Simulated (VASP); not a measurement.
# Ti (Fd-3m) in VASP: notebook, part 2 of 2

VASP 6.6.1. Earlier steps stand in the parts before.

### 3 Single point, RPBE (25.67 Å³/atom)

This run uses another cell than the first one, of 25.67 Å³/atom.

INCAR reads:

```
  PREC = Accurate
  ENCUT = 500
  EDIFF = 1E-6
  ISMEAR = -1
  SIGMA = 0.1
  LREAL = False
  LASPH = True
  NELM = 120
  ALGO = Normal
  ISIF = 2
  LWAVE = False
  LCHARG = True
  GGA = RP
  LELF = True
  LVHAR = True
  NBANDS = 19
  GGA_COMPAT = False
```

KPOINTS reads:

```
Automatic mesh
0
Gamma
  11 11 11
```

POSCAR reads:

```
Ti
1.0
    0.0000000000      2.9498905412      2.9498905412
    2.9498905412      0.0000000000      2.9498905412
    2.9498905412      2.9498905412      0.0000000000
Ti
2
Direct
    0.1250000000      0.1250000000      0.1250000000
    0.8750000000      0.8750000000      0.8750000000
```

Potentials or basis: VASP PAW PBE potentials, release 64 (Ti_sv).

Launch:

```bash
$ cat potpaw_PBE.64/Ti_sv/POTCAR > POTCAR
$ mpirun -np 1 vasp_std > vasp.out
```

OUTCAR:

```text
PREC = Accurate
   ENCUT = 500
   EDIFF = 1E-6
   ISMEAR = -1
   LREAL = False
   LASPH = True
   NELM = 120
   ISIF = 2
   GGA = RP

 ion  position               nearest neighbor table
   1  0.125  0.125  0.125-   2 2.55   2 2.55   2 2.55   2 2.55
   2  0.875  0.875  0.875-   1 2.55   1 2.55   1 2.55   1 2.55

  LATTYP: Found a face centered cubic cell.
 ALAT       =     5.8997810824

  Lattice vectors:

 A1 = (   0.0000000000,   2.9498905412,   2.9498905412)
 A2 = (   2.9498905412,   0.0000000000,   2.9498905412)
 A3 = (   2.9498905412,   2.9498905412,   0.0000000000)

Analysis of symmetry for initial positions (statically):
=====================================================================
 Subroutine PRICEL returns:
 Original cell was already a primitive cell.

 Routine SETGRP: Setting up the symmetry group for a
 face centered cubic supercell.

 Subroutine GETGRP returns: Found 48 space group operations
 (whereof 12 operations were pure point group operations)
 out of a pool of 48 trial point group operations.

The static configuration has the point symmetry D_3d.
 The point group associated with its full space group is O_h .

Analysis of symmetry for dynamics (positions and initial velocities):
=====================================================================
 Subroutine PRICEL returns:
 Original cell was already a primitive cell.

 Routine SETGRP: Setting up the symmetry group for a
 face centered cubic supercell.

 Subroutine GETGRP returns: Found 48 space group operations
 (whereof 12 operations were pure point group operations)
 out of a pool of 48 trial point group operations.

The dynamic configuration has the point symmetry D_3d.
 The point group associated with its full space group is O_h .

 Subroutine INISYM returns: Found 48 space group operations
 (whereof 12 operations are pure point group operations),
 and found     1 'primitive' translations

----------------------------------------------------------------------------------------

                                     Primitive cell

  volume of cell :      51.3390

  direct lattice vectors                    reciprocal lattice vectors
     0.000000000  2.949890541  2.949890541    -0.169497815  0.169497815  0.169497815
     2.949890541  0.000000000  2.949890541     0.169497815 -0.169497815  0.169497815
     2.949890541  2.949890541  0.000000000     0.169497815  0.169497815 -0.169497815

  length of vectors
     4.171775211  4.171775211  4.171775211     0.293578827  0.293578827  0.293578827

  position of ions in fractional coordinates (direct lattice)
     0.125000000  0.125000000  0.125000000
     0.875000000  0.875000000  0.875000000

  ion indices of the primitive-cell ions
   primitive index   ion index
                 1           1
                 2           2

----------------------------------------------------------------------------------------

 KPOINTS: Automatic mesh

Automatic generation of k-mesh.
 Grid dimensions read from file:
 generate k-points for:   11   11   11

 Generating k-lattice:

  Cartesian coordinates                     Fractional coordinates (reciprocal lattice)
    -0.015408892  0.015408892  0.015408892     0.090909091  0.000000000  0.000000000
     0.015408892 -0.015408892  0.015408892     0.000000000  0.090909091  0.000000000
     0.015408892  0.015408892 -0.015408892     0.000000000  0.000000000  0.090909091

  Length of vectors
     0.026688984  0.026688984  0.026688984

  Shift w.r.t. Gamma in fractional coordinates (k-lattice)
     0.000000000  0.000000000  0.000000000

 Subroutine IBZKPT returns following result:
 ===========================================

 Found     56 irreducible k-points:

 Following reciprocal coordinates:
            Coordinates               Weight
  0.000000  0.000000  0.000000      1.000000
  0.090909  0.000000  0.000000      8.000000
  0.181818  0.000000  0.000000      8.000000
  0.272727  0.000000  0.000000      8.000000
  0.363636  0.000000  0.000000      8.000000
  0.454545  0.000000  0.000000      8.000000
[... 16 lines left out ...]
 -0.272727  0.181818  0.000000     24.000000
 -0.181818  0.181818  0.000000     12.000000
 [... further k-points ...]
   k-points           NKPTS =     56   k-points in BZ     NKDIM =     56   number of bands    NBANDS=     19
   number of dos      NEDOS =    301   number of ions     NIONS =      2
   total plane-waves  NPLWV =  27000
   dimension x,y,z NGX =    30 NGY =   30 NGZ =   30
   dimension x,y,z NGXF=    60 NGYF=   60 NGZF=   60
   ions per type =               2
   NGX,Y,Z   is equivalent  to a cutoff of  11.96, 11.96, 11.96 a.u.
   NGXF,Y,Z  is equivalent  to a cutoff of  23.91, 23.91, 23.91 a.u.
 SYSTEM =  unknown system
   PREC   = accura    normal or accurate (medium, high low for compatibility)
   ISTART =      0    job   : 0-new  1-cont  2-samecut
   ICHARG =      2    charge: 1-file 2-atom 10-const
   ISPIN  =      1    spin polarized calculation?
   LNONCOLLINEAR =      F non collinear calculations
   LSORBIT =      F    spin-orbit coupling
   LASPH  =      T    aspherical Exc in radial PAW
   ENCUT  =  500.0 eV  36.75 Ry    6.06 a.u.   7.61  7.61  7.61*2*pi/ulx,y,z
   NELM   =    120;   NELMIN=  2; NELMDL= -5     # of ELM steps
   EDIFF  = 0.1E-05   stopping-criterion for ELM
   LREAL  =      F    real-space projection
   EDIFFG = 0.1E-04   stopping-criterion for IOM
   NSW    =      0    number of steps for IOM
   IBRION =     -1    ionic relax: 0-MD 1-quasi-New 2-CG
   NFREE  =      0    steps in history (QN), initial steepest desc. (CG)
   ISIF   =      2    stress and relaxation
   ISYM   =      2    0-nonsym 1-usesym 2-fastsym
   POTIM  = 0.5000    time-step for ionic-motion
   TEBEG  =    0.0;   TEEND  =   0.0 temperature during run
   PSTRESS=    0.0 pullay stress
   NELECT =      24.0000    total number of electrons
   NUPDOWN=      -1.0000    fix difference up-down
   EMIN   =  10.00;   EMAX   =-10.00  energy-range for DOS
   EFERMI =   0.00;   METHOD = LEGACY
   ISMEAR =    -1;   SIGMA  =   0.10  broadening in eV -4-tet -1-fermi 0-gaus
   EFERMI_NEDOS =   21; number of points for ismear=-14 and -15
   IALGO  =     38    algorithm
   IMIX   =      4    mixing-type and parameters
     AMIX     =   0.40;   BMIX     =  1.00
     AMIX_MAG =   1.60;   BMIX_MAG =  1.00
  volume/ion in A,a.u.               =      25.67       173.23
  Fermi-wavevector in a.u.,A,eV,Ry     =   1.270562  2.401015 21.964278  1.614329
  Thomas-Fermi vector in A             =   2.403543
   LORBIT       =      0    0 simple, 1 ext, 2 COOP (PROOUT), +10 PAW based schemes
   GGA     = RP    functional components
   LHFCALC =     F    Hartree Fock is set to
   AEXX    =    0.0000 exact exchange contribution
   IVDW    =     0    specifies the selected vdW correction
   LEPSILON=     F    determine dielectric tensor
   LRPA    =     F    only Hartree local field effects (RPA)
 non-spin polarized calculation
  energy-cutoff  :      500.00
  volume of cell :       51.34
 maximum number of plane-waves:      1321
   NGX = 15   NGY = 15   NGZ = 15

 number of electron      23.9999992 magnetization

 Free energy of the ion-electron system (eV)
  ---------------------------------------------------
  ext. energy  EPLUGINS =         0.00000000
  ---------------------------------------------------
  free energy    TOTEN  =       -10.28488704 eV

  energy without entropy =      -10.03086257  energy(sigma->0) =      -10.15787480

 E-fermi :   4.5520     XC(G=0):  -9.3837

 val. band max:        4.5480653381   @ k =   0.3636   0.2727   0.0909
 cond. band min:       4.5524723567   @ k =   0.0909   0.0000   0.0000
 fundamental gap:      0.0044070186
 Fermi energy:         4.5520384378

 k-point     1 :       0.0000    0.0000    0.0000
  band No.  band energies     occupation
      1     -52.3635      2.00000
      2     -52.0303      2.00000
      3     -28.7092      2.00000
      4     -28.7092      2.00000
      5     -28.7092      2.00000
      6     -28.1701      2.00000
[... 11 lines left out ...]
     18       7.9907      0.00000
     19       7.9907      0.00000
[... 485 lines left out ...]
 k-point    24 :      -0.1818    0.1818    0.0000
  band No.  band energies     occupation
      1     -52.3153      2.00000
      2     -52.0796      2.00000
      3     -28.7868      2.00000
      4     -28.7460      2.00000
      5     -28.6713      2.00000
      6     -28.2133      2.00000
[... 11 lines left out ...]
     18       7.5289      0.00000
     19       8.1094      0.00000

 [... further k-points ...]

------------------------ aborting loop because EDIFF is reached ----------------------------------------

  FORCE on cell =-STRESS in cart. coord.  units (eV):
  Direction    XX          YY          ZZ          XY          YZ          ZX
  --------------------------------------------------------------------------------------
  -------------------------------------------------------------------------------------
  Total       -0.2864078     -0.2864078     -0.2864078      0.0000000     -0.0000000     -0.0000000
  in kB       -8.9381513     -8.9381513     -8.9381513      0.0000000     -0.0000000     -0.0000000
  external PRESSURE =      -8.9381513 kB  Pullay stress =       0.0000000 kB

 VOLUME and BASIS-vectors are now :
 -----------------------------------------------------------------------------
  energy-cutoff  :      500.00
  volume of cell :       51.34
      direct lattice vectors                 reciprocal lattice vectors
     0.000000000  2.949890541  2.949890541    -0.169497815  0.169497815  0.169497815
     2.949890541  0.000000000  2.949890541     0.169497815 -0.169497815  0.169497815
     2.949890541  2.949890541  0.000000000     0.169497815  0.169497815 -0.169497815

 POSITION                                       TOTAL-FORCE (eV/Angst)
 -----------------------------------------------------------------------------------
      0.73747      0.73747      0.73747         0.000000      0.000000      0.000000
      5.16231      5.16231      5.16231        -0.000000     -0.000000     -0.000000
 -----------------------------------------------------------------------------------
    total drift:                               -0.000000      0.000000      0.000000

  FREE ENERGIE OF THE ION-ELECTRON SYSTEM (eV)
  ---------------------------------------------------
  free  energy   TOTEN  =       -10.2848870389 eV

  energy  without entropy=      -10.0308625705  energy(sigma->0) =      -10.15787480
```

It took 36 s on 1 thread of Intel Xeon 8481C, shared host; peak memory 0.19 GiB.

Results:

- Free energy: -10.2849 eV
- Pressure: -0.9 GPa
- Band gap on the k mesh: zero (bands 12 and 13 overlap by 0.18 eV)

Caveat: the PAW data sets were made with another functional, which shifts forces and pressure a little.

### 4 Single point, RPBE (21.72 Å³/atom)

This run uses another cell than the first one, of 21.72 Å³/atom.

INCAR reads:

```
SYSTEM = Ti
  ALGO = Normal
  EDIFF = 1E-6
  ENCUT = 500
  GGA = RP
  GGA_COMPAT = .FALSE.
  ISIF = 2
  ISMEAR = -1
  LASPH = .TRUE.
  LCHARG = .FALSE.
  LREAL = .FALSE.
  LWAVE = .FALSE.
  NBANDS = 19
  NELM = 120
  PREC = Accurate
  SIGMA = 0.1
```

KPOINTS reads:

```
k-points
0
G
  11 11 11
  0 0 0
```

POSCAR reads:

```
Ti
1.0
    0.0000000000      2.7901165526      2.7901165526
    2.7901165526      0.0000000000      2.7901165526
    2.7901165526      2.7901165526      0.0000000000
Ti
2
Direct
    0.1250000000      0.1250000000      0.1250000000
    0.8750000000      0.8750000000      0.8750000000
```

Launch:

```bash
$ cat potpaw_PBE.64/Ti_sv/POTCAR > POTCAR
$ mpirun -np 1 vasp_std > vasp.out
```

Run time: 37 s. Hardware: 1 thread of Intel Xeon 8481C, shared host; peak memory 0.18 GiB.

It converged, with:

```yaml
Free_energy: -10.2117 eV
Pressure: 4.5 GPa
Band_gap_on_the_k_mesh: zero (bands 12 and 13 overlap by 0.22 eV)
```

Levels at points of the mesh, in eV from the Fermi level:
```
           k point  band 10  band 11  band 12  band 13  band 14  band 15
(0.00, 0.00, 0.00)    -0.69    -0.69    -0.14    -0.14    -0.14     1.77
```

Caveat: the cell stands under pressure; the PAW data sets were made with another functional, which shifts forces and pressure a little.

### 5 The runs side by side

| cell | gap on the mesh (eV) | pressure (GPa) |
| --- | --- | --- |
| a = 4.005 Å, angles 60.0°, 2 atoms | none | 2.7 |
| a = 4.172 Å, angles 60.0°, 2 atoms | none | -0.9 |
| a = 3.946 Å, angles 60.0°, 2 atoms | none | 4.5 |

Alike in all rows: task single point; level RPBE; potentials or basis VASP PAW PBE potentials, release 64 (Ti_sv); no spin polarisation; k mesh 11 × 11 × 11; cutoff (eV) 500; smearing fermi-dirac 0.1 eV.

Caveats: the PAW data sets were made with another functional, which shifts forces and pressure a little; the cell stands under pressure (at least some runs).

Total energies depend on the potentials used, so only differences within one code and one set of settings carry meaning.
